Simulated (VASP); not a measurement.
# PtS2 in VASP: settings compared

Aim: see how the results for PtS2 move with the level of theory and the settings. Levels: HSE06, r2SCAN. Tasks: single point, relaxation of cell and atoms.

Program: VASP 6.6.1. These are calculated values, not measurements. Logs are shortened: lines on timing, memory, paths and dates and some standing lists are left out, and cuts for length are marked.

## 1. The cell of the first run

The cell holds a slab with vacuum, 3 atoms: a = 3.538 Å, b = 3.538 Å, c = 29.685 Å, α = 90.00°, β = 90.00°, γ = 120.00°.

## 2. Single point, HSE06

POSCAR reads:

```
PtS2
1.0
    3.5380032244      0.0000000000      0.0000000000
   -1.7690016122      3.0640006710      0.0000000000
    0.0000000000      0.0000000000     29.6849614792
Pt S
1 2
Direct
    0.0000000000      0.0000000000      0.3031838194
    0.3333333333      0.6666666667      0.3449445063
    0.6666666667      0.3333333333      0.2614231325
```

INCAR.step1 reads:

```
SYSTEM = PtS2
PREC = Accurate
ENCUT = 520
EDIFF = 1E-5
ISMEAR = 0
SIGMA = 0.01
LREAL = .False.
LASPH = .True.
NELM = 80
ALGO = Normal
ISIF = 2
LWAVE = .True.
LCHARG = .False.
LDIPOL = .True.
IDIPOL = 3
DIPOL = 0.5 0.5 0.303
NBANDS = 18
GGA = PE
```

INCAR.step2 reads:

```
SYSTEM = PtS2
PREC = Accurate
ENCUT = 520
EDIFF = 1E-7
ISMEAR = 0
SIGMA = 0.01
LREAL = .False.
LASPH = .True.
NELM = 80
ALGO = Normal
ISIF = 2
LWAVE = .False.
LCHARG = .False.
LDIPOL = .True.
IDIPOL = 3
DIPOL = 0.5 0.5 0.303
GGA = PE
LHFCALC = .True.
HFSCREEN = 0.2079
PRECFOCK = Normal
NBANDS = 18
ISTART = 1
```

KPOINTS reads:

```
Automatic mesh
0
Gamma
  6 6 1
  0 0 0
```

Potentials or basis: VASP PAW PBE potentials, release 64 (Pt, S).

Run with:

```bash
> cat potpaw_PBE.64/Pt/POTCAR potpaw_PBE.64/S/POTCAR > POTCAR
> cp INCAR.step1 INCAR
> mpirun -np 1 vasp_std > vasp.out
> cp INCAR.step2 INCAR
> mpirun -np 1 vasp_std > vasp.out
```

OUTCAR:

```text
SYSTEM = PtS2
   PREC = Accurate
   ENCUT = 520
   EDIFF = 1E-7
   ISMEAR = 0
   LREAL = .False.
   LASPH = .True.
   NELM = 80
   ISIF = 2
   GGA = PE
   LHFCALC = .True.
   HFSCREEN = 0.2079
   PRECFOCK = Normal
   ISTART = 1

 ion  position               nearest neighbor table
   1  0.000  0.000  0.303-   3 2.39   2 2.39   3 2.39   2 2.39   3 2.39   2 2.39
   2  0.333  0.667  0.345-   1 2.39   1 2.39   1 2.39
   3  0.667  0.333  0.261-   1 2.39   1 2.39   1 2.39

  LATTYP: Found a hexagonal cell.
 ALAT       =     3.5380032244
 C/A-ratio  =     8.3903149874

  Lattice vectors:

 A1 = (   3.5380032244,   0.0000000000,   0.0000000000)
 A2 = (  -1.7690016122,   3.0640006710,   0.0000000000)
 A3 = (   0.0000000000,   0.0000000000,  29.6849614792)

Analysis of symmetry for initial positions (statically):
=====================================================================
 Subroutine PRICEL returns:
 Original cell was already a primitive cell.

 Routine SETGRP: Setting up the symmetry group for a
 hexagonal supercell.

 Subroutine GETGRP returns: Found 12 space group operations
 (whereof  6 operations were pure point group operations)
 out of a pool of 24 trial point group operations.

The static configuration has the point symmetry C_3v.
 The point group associated with its full space group is D_3d.

Analysis of symmetry for dynamics (positions and initial velocities):
=====================================================================
 Subroutine PRICEL returns:
 Original cell was already a primitive cell.

 Routine SETGRP: Setting up the symmetry group for a
 hexagonal supercell.

 Subroutine GETGRP returns: Found 12 space group operations
 (whereof  6 operations were pure point group operations)
 out of a pool of 24 trial point group operations.

The dynamic configuration has the point symmetry C_3v.
 The point group associated with its full space group is D_3d.

 Subroutine INISYM returns: Found 12 space group operations
 (whereof  6 operations are pure point group operations),
 and found     1 'primitive' translations

----------------------------------------------------------------------------------------

                                     Primitive cell

  volume of cell :     321.7982

  direct lattice vectors                    reciprocal lattice vectors
     3.538003224  0.000000000  0.000000000     0.282645305  0.163185343  0.000000000
    -1.769001612  3.064000671  0.000000000     0.000000000  0.326370686  0.000000000
     0.000000000  0.000000000 29.684961479     0.000000000  0.000000000  0.033687091

  length of vectors
     3.538003224  3.538003224 29.684961479     0.326370686  0.326370686  0.033687091

  position of ions in fractional coordinates (direct lattice)
     0.000000000  0.000000000  0.303183819
     0.333333333  0.666666667  0.344944506
     0.666666667  0.333333333  0.261423132

  ion indices of the primitive-cell ions
   primitive index   ion index
                 1           1
                 2           2
                 3           3

----------------------------------------------------------------------------------------

 KPOINTS: Automatic mesh

Automatic generation of k-mesh.
 Grid dimensions read from file:
 generate k-points for:    6    6    1

 Generating k-lattice:

  Cartesian coordinates                     Fractional coordinates (reciprocal lattice)
     0.047107551  0.027197557  0.000000000     0.166666667  0.000000000  0.000000000
     0.000000000  0.054395114  0.000000000     0.000000000  0.166666667  0.000000000
     0.000000000  0.000000000  0.033687091     0.000000000  0.000000000  1.000000000

  Length of vectors
     0.054395114  0.054395114  0.033687091

  Shift w.r.t. Gamma in fractional coordinates (k-lattice)
     0.000000000  0.000000000  0.000000000

 Subroutine IBZKPT returns following result:
 ===========================================

 Found      7 irreducible k-points:

 Following reciprocal coordinates:
            Coordinates               Weight
  0.000000  0.000000  0.000000      1.000000
  0.166667  0.000000  0.000000      6.000000
  0.333333  0.000000  0.000000      6.000000
  0.500000  0.000000  0.000000      3.000000
  0.166667  0.166667  0.000000      6.000000
  0.333333  0.166667  0.000000     12.000000
  0.333333  0.333333  0.000000      2.000000
   k-points           NKPTS =      7   k-points in BZ     NKDIM =     36   number of bands    NBANDS=     18
   number of dos      NEDOS =    301   number of ions     NIONS =      3
   total plane-waves  NPLWV = 175616
   dimension x,y,z NGX =    28 NGY =   28 NGZ =  224
   dimension x,y,z NGXF=    56 NGYF=   56 NGZF=  448
   ions per type =               1   2
   NGX,Y,Z   is equivalent  to a cutoff of  13.16, 13.16, 12.54 a.u.
   NGXF,Y,Z  is equivalent  to a cutoff of  26.31, 26.31, 25.09 a.u.
 SYSTEM =  PtS2
   PREC   = accura    normal or accurate (medium, high low for compatibility)
   ISTART =      1    job   : 0-new  1-cont  2-samecut
   ICHARG =      0    charge: 1-file 2-atom 10-const
   ISPIN  =      1    spin polarized calculation?
   LNONCOLLINEAR =      F non collinear calculations
   LSORBIT =      F    spin-orbit coupling
   LASPH  =      T    aspherical Exc in radial PAW
   ENCUT  =  520.0 eV  38.22 Ry    6.18 a.u.   6.58  6.58 55.19*2*pi/ulx,y,z
   NELM   =     80;   NELMIN=  2; NELMDL=  0     # of ELM steps
   EDIFF  = 0.1E-06   stopping-criterion for ELM
   LREAL  =      F    real-space projection
   EDIFFG = 0.1E-05   stopping-criterion for IOM
   NSW    =      0    number of steps for IOM
   IBRION =     -1    ionic relax: 0-MD 1-quasi-New 2-CG
   NFREE  =      0    steps in history (QN), initial steepest desc. (CG)
   ISIF   =      2    stress and relaxation
   ISYM   =      3    0-nonsym 1-usesym 2-fastsym
   POTIM  = 0.5000    time-step for ionic-motion
   TEBEG  =    0.0;   TEEND  =   0.0 temperature during run
   PSTRESS=    0.0 pullay stress
   NELECT =      22.0000    total number of electrons
   NUPDOWN=      -1.0000    fix difference up-down
   EMIN   =  10.00;   EMAX   =-10.00  energy-range for DOS
   EFERMI =   0.00;   METHOD = LEGACY
   ISMEAR =     0;   SIGMA  =   0.01  broadening in eV -4-tet -1-fermi 0-gaus
   EFERMI_NEDOS =   21; number of points for ismear=-14 and -15
   IALGO  =     38    algorithm
   IMIX   =      1    mixing-type and parameters
     AMIX     =   0.40;   BMIX     =  1.00
     AMIX_MAG =   1.60;   BMIX_MAG =  1.00
  volume/ion in A,a.u.               =     107.27       723.87
  Fermi-wavevector in a.u.,A,eV,Ry     =   0.669403  1.264989  6.096782  0.448101
  Thomas-Fermi vector in A             =   1.744608
   LORBIT       =      0    0 simple, 1 ext, 2 COOP (PROOUT), +10 PAW based schemes
   GGA     = PE    functional components
   LHFCALC =     T    Hartree Fock is set to
   PRECFOCK=normal    Normal, Fast or Accurate (Low or Medium for compatibility)
   ENCUT4O =  -1.0   cutoff for four orbital integrals eV
   NKREDX  =     1    reduce k-point grid by
   NKREDY  =     1    reduce k-point grid by
   NKREDZ  =     1    reduce k-point grid by
   AEXX    =    0.2500 exact exchange contribution
   HFSCREEN=    0.2079 screening length (either q_TF or 0.3 A-1)
   HFSCREENC=   0.2079 screening length for correlation (either q_TF or 0.3 A-1)
   ENCUTFOCK=  -1.0 apply spherical cutoff to Coloumb kernel
   IVDW    =     0    specifies the selected vdW correction
   LEPSILON=     F    determine dielectric tensor
   LRPA    =     F    only Hartree local field effects (RPA)
 non-spin polarized calculation
 Gauss-broadening in eV      SIGMA  =   0.01
  energy-cutoff  :      520.00
  volume of cell :      321.80
 maximum number of plane-waves:      8739
 NGX is ok and might be reduce to    28
  NGX = 20; NGY = 20; NGZ =168

 number of electron      22.0000000 magnetization

 dipolmoment           0.000000      0.000000     -0.000016 electrons x Angstroem

 Free energy of the ion-electron system (eV)
  ---------------------------------------------------
  ext. energy  EPLUGINS =         0.00000000
  ---------------------------------------------------
  free energy    TOTEN  =       -18.69481545 eV

  energy without entropy =      -18.69481545  energy(sigma->0) =      -18.69481545

 E-fermi :  -4.8987     XC(G=0):  -1.8304

 val. band max:       -4.9479675268   @ k =   0.1667   0.1667   0.0000
 cond. band min:      -2.0169798277   @ k =   0.1667   0.0000   0.0000
 fundamental gap:      2.9309876990
 Fermi energy:        -4.8987142520

 k-point     1 :       0.0000    0.0000    0.0000
  band No.  band energies     occupation
      1     -20.3326      2.00000
      2     -17.9102      2.00000
      3     -10.9922      2.00000
      4     -10.9922      2.00000
      5     -10.9096      2.00000
      6      -8.4660      2.00000
[... 10 lines left out ...]
     17       2.2663      0.00000
     18       2.5967      0.00000

 k-point     2 :       0.1667    0.0000    0.0000
  band No.  band energies     occupation
      1     -19.9590      2.00000
      2     -17.9881      2.00000
      3     -10.9901      2.00000
      4     -10.7504      2.00000
      5     -10.5634      2.00000
      6      -8.9338      2.00000
[... 10 lines left out ...]
     17       2.9730      0.00000
     18       3.2477      0.00000

 k-point     3 :       0.3333    0.0000    0.0000
  band No.  band energies     occupation
      1     -19.0649      2.00000
      2     -18.1343      2.00000
      3     -11.2074      2.00000
      4     -10.3936      2.00000
      5     -10.0353      2.00000
      6      -9.5419      2.00000
[... 10 lines left out ...]
     17       3.9508      0.00000
     18       4.0821      0.00000

 k-point     4 :       0.5000    0.0000    0.0000
  band No.  band energies     occupation
      1     -18.5608      2.00000
      2     -18.1242      2.00000
      3     -11.9728      2.00000
      4     -10.3603      2.00000
      5      -9.5737      2.00000
      6      -9.0336      2.00000
[... 10 lines left out ...]
     17       5.1881      0.00000
     18       5.6588      0.00000

 k-point     5 :       0.1667    0.1667    0.0000
  band No.  band energies     occupation
      1     -19.3107      2.00000
      2     -18.1055      2.00000
      3     -10.8387      2.00000
      4     -10.5806      2.00000
      5     -10.1279      2.00000
      6      -9.3241      2.00000
[... 10 lines left out ...]
     17       3.5940      0.00000
     18       3.8095      0.00000

 k-point     6 :       0.3333    0.1667    0.0000
  band No.  band energies     occupation
      1     -18.5233      2.00000
      2     -18.1874      2.00000
      3     -11.4219      2.00000
      4     -10.5562      2.00000
      5      -9.7016      2.00000
      6      -9.1599      2.00000
[... 10 lines left out ...]
     17       5.0092      0.00000
     18       5.3004      0.00000

 k-point     7 :       0.3333    0.3333    0.0000
  band No.  band energies     occupation
      1     -18.2177      2.00000
      2     -18.2177      2.00000
      3     -10.7402      2.00000
      4     -10.6747      2.00000
      5     -10.6746      2.00000
      6      -8.7886      2.00000
[... 10 lines left out ...]
     17       5.6312      0.00000
     18       5.8339      0.00000

------------------------ aborting loop because EDIFF is reached ----------------------------------------

 vacuum level on the upper side and lower side of the slab       (xc-potential included)         0.002         0.002

  FORCE on cell =-STRESS in cart. coord.  units (eV):
  Direction    XX          YY          ZZ          XY          YZ          ZX
  --------------------------------------------------------------------------------------
  -------------------------------------------------------------------------------------
  Total       -1.0254268     -1.0254268     -0.8601961      0.0000000      0.0000000      0.0000000
  in kB       -5.1054221     -5.1054221     -4.2827676      0.0000000      0.0000000      0.0000000
  external PRESSURE =      -4.8312039 kB  Pullay stress =       0.0000000 kB

 VOLUME and BASIS-vectors are now :
 -----------------------------------------------------------------------------
  energy-cutoff  :      520.00
  volume of cell :      321.80
      direct lattice vectors                 reciprocal lattice vectors
     3.538003224  0.000000000  0.000000000     0.282645305  0.163185343  0.000000000
    -1.769001612  3.064000671  0.000000000     0.000000000  0.326370686  0.000000000
     0.000000000  0.000000000 29.684961479     0.000000000  0.000000000  0.033687091

 POSITION                                       TOTAL-FORCE (eV/Angst)
 -----------------------------------------------------------------------------------
      0.00000      0.00000      9.00000         0.000000     -0.000000      0.000000
     -0.00000      2.04267     10.23966         0.000000      0.000000     -0.334042
      1.76900      1.02133      7.76034        -0.000000     -0.000000      0.334042
 -----------------------------------------------------------------------------------
    total drift:                               -0.000000      0.000000     -0.000154

  FREE ENERGIE OF THE ION-ELECTRON SYSTEM (eV)
  ---------------------------------------------------
  free  energy   TOTEN  =       -18.6948154459 eV

  energy  without entropy=      -18.6948154459  energy(sigma->0) =      -18.69481545

 vacuum level on the upper side and lower side of the slab         2.081         2.081
```

It took 33 min on 1 thread of AMD EPYC 7R13 (Zen 3), shared host; peak memory 0.56 GiB.

What came out:

```yaml
Free_energy: -18.6948 eV
Largest_force: 0.334 eV/Å
Band_gap_on_the_k_mesh: 2.93 eV (least direct gap 2.99 eV)
```

Forces in eV/Å, atoms in the order of the input:
```
Pt   0.000  0.000  0.000
S    0.000  0.000 -0.334
S    0.000  0.000  0.334
```

Levels at points of the mesh, in eV from the valence-band top:
| k point | band 8 | band 9 | band 10 | band 11 | band 12 | band 13 | band 14 | band 15 |
| --- | --- | --- | --- | --- | --- | --- | --- | --- |
| (0.00, 0.00, 0.00) | -1.16 | -0.59 | -0.07 | -0.07 | 4.20 | 4.20 | 6.38 | 6.69 |
| (0.50, 0.00, 0.00) | -2.66 | -2.05 | -2.03 | -1.47 | 3.88 | 4.00 | 6.71 | 7.89 |

Caveat: the PAW data sets were made with another functional, which shifts forces and pressure a little; spin-orbit coupling is left out, which moves the levels of the heavy elements.

## 3. Relaxation of cell and atoms, r2SCAN

This run uses another cell than the first one.

POSCAR reads:

```
PtS2
1.0
    3.5754545132      0.0000000000      0.0000000000
   -1.7877272566      3.0964344385      0.0000000000
    0.0000000000      0.0000000000     29.6849614792
Pt S
1 2
Direct
    0.0000000000      0.0000000000      0.3031838194
    0.3333333333      0.6666666667      0.3445564018
    0.6666666667      0.3333333333      0.2618112370
```

INCAR.step1 reads:

```
SYSTEM = PtS2
ALGO     = Normal         ! electronic algorithm
DIPOL    = 0.5 0.5 0.303
EDIFF    = 1E-4           ! SCF threshold, eV
ENCUT    = 600            ! plane-wave cutoff, eV
GGA      = PE             ! functional
IDIPOL   = 3            
ISMEAR   = -1             ! smearing method
LASPH    = .True.         ! aspherical terms in the spheres
LCHARG   = .False.        ! write CHGCAR
LDIPOL   = .True.       
LREAL    = .False.        ! projectors in reciprocal space
LWAVE    = .True.         ! write WAVECAR
NELM     = 80             ! most SCF steps
PREC     = Accurate       ! precision mode
SIGMA    = 0.02           ! smearing width, eV
```

INCAR.step2 reads:

```
SYSTEM = PtS2
ALGO     = Normal         ! electronic algorithm
DIPOL    = 0.5 0.5 0.303
EDIFF    = 1E-6           ! SCF threshold, eV
EDIFFG   = -0.005         ! ionic threshold
ENCUT    = 600            ! plane-wave cutoff, eV
IBRION   = 2              ! ionic algorithm
IDIPOL   = 3            
ISIF     = 3              ! what is computed and relaxed
ISMEAR   = -1             ! smearing method
ISTART   = 1            
LASPH    = .True.         ! aspherical terms in the spheres
LCHARG   = .False.        ! write CHGCAR
LDIPOL   = .True.       
LMIXTAU  = .True.       
LREAL    = .False.        ! projectors in reciprocal space
LWAVE    = .False.        ! write WAVECAR
METAGGA  = R2SCAN         ! meta-GGA
NELM     = 80             ! most SCF steps
NSW      = 80             ! ionic steps
PREC     = Accurate       ! precision mode
SIGMA    = 0.02           ! smearing width, eV
```

KPOINTS reads:

```
k-points
0
Gamma
  12 12 1
  0 0 0
```

Potentials or basis: VASP PAW PBE potentials, release 64 (Pt, S).

Run with:

```bash
> cat potpaw_PBE.64/Pt/POTCAR potpaw_PBE.64/S/POTCAR > POTCAR
> cp INCAR.step1 INCAR
> mpirun -np 1 vasp_std > vasp.out
> cp INCAR.step2 INCAR
> mpirun -np 1 vasp_std > vasp.out
```

Run time: 53 min. Hardware: 1 thread of Intel Xeon 6975P-C (Granite Rapids), shared host; peak memory 0.71 GiB.

The run converged. Its results:

```yaml
Free_energy: -68.8256 eV
Relaxed_cell: a = 3.539 Å, b = 3.539 Å, c = 29.809 Å, α = 90.00°, β = 90.00°, γ = 120.00°
Space_group_after_relaxing_to_0.1_Å: P-3m1 (No. 164)
Energy_gained_by_relaxing: 3.4 meV/atom
Ionic_steps: 7
Band_gap_on_the_k_mesh: 2.05 eV (least direct gap 2.21 eV)
```

The path:
```csv
step,energy change (eV),largest force (eV/Å),pressure (GPa),volume (Å³)
1,0.0000,0.1205,-0.41,328.65
2,0.0132,0.5227,0.77,315.63
3,-0.0081,0.1141,0.02,323.58
4,-0.0098,0.0467,0.01,323.40
5,-0.0101,0.0180,0.00,323.32
6,-0.0099,0.0392,-0.01,323.16
7,-0.0102,0.0003,0.00,323.27
```

Final structure:
```yaml
crystal:
  lattice:
    - [3.53870, 0.00000, 0.00000]
    - [-1.76935, 3.06460, 0.00000]
    - [0.00000, 0.00000, 29.80906]
  atoms:
    - { symbol: Pt, position: [0.00000, 0.00000, 0.30318] }
    - { symbol: S, position: [0.33333, 0.66667, 0.34474] }
    - { symbol: S, position: [0.66667, 0.33333, 0.26163] }
```

Levels at points of the mesh, in eV from the valence-band top:
```
           k point  band 9  band 10  band 11  band 12  band 13  band 14
(0.00, 0.00, 0.00)   -0.68    -0.22    -0.22     3.49     3.49     6.22
(0.50, 0.00, 0.00)   -2.01    -1.75    -1.45     3.14     3.26     6.00
```

Caveat: the PAW data sets were made with another functional, which shifts forces and pressure a little; spin-orbit coupling is left out, which moves the levels of the heavy elements.
